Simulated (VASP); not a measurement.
Write the native input for VASP 6.6.1 that does the following.

- Task: single point
- Functional: LDA
- Potentials or basis: VASP PAW LDA potentials, release 64 (W_sv)
- Cutoff: 500 eV
- k mesh: 16 × 16 × 16
- Occupations: fermi-dirac, width 0.15 eV
- Spin: no spin polarisation
- Dipole correction: no
- Further INCAR settings: ALGO = Normal; EDIFF = 1e-06; NBANDS = 13

The structure of W lies in POSCAR:

```
W
1.0
   -1.5676927485      1.5676927485      1.5676927485
    1.5676927485     -1.5676927485      1.5676927485
    1.5676927485      1.5676927485     -1.5676927485
W
1
Direct
    0.0000000000      0.0000000000      0.0000000000
```

These files were run (other wordings do the same):

INCAR

```
ALGO = Normal
EDIFF = 1E-6
ENCUT = 500
GGA = CA
GGA_COMPAT = False
ISIF = 2
ISMEAR = -1
LASPH = True
LCHARG = True
LELF = True
LREAL = False
LVHAR = True
LWAVE = False
NBANDS = 13
NELM = 120
PREC = Accurate
SIGMA = 0.15
```

KPOINTS

```
k-points
0
Gamma
  16 16 16
```

Potentials or basis: VASP PAW LDA potentials, release 64 (W_sv).

Launch:

```sh
$ cat potpaw_LDA.64/W_sv/POTCAR > POTCAR
$ mpirun -np 1 vasp_std > vasp.out
```

It gave:

```
Pressure               : 1.9 GPa
Band gap on the k mesh : zero (bands 7 and 8 overlap by 6.66 eV)
```

Caveat: spin-orbit coupling is left out, which moves the levels of the heavy elements.

Wall time 11 s on 1 thread of Intel(R) Xeon(R) Platinum 8375C CPU @ 2.90GHz (Ice Lake) (shared host), peak memory 0.13 GiB.
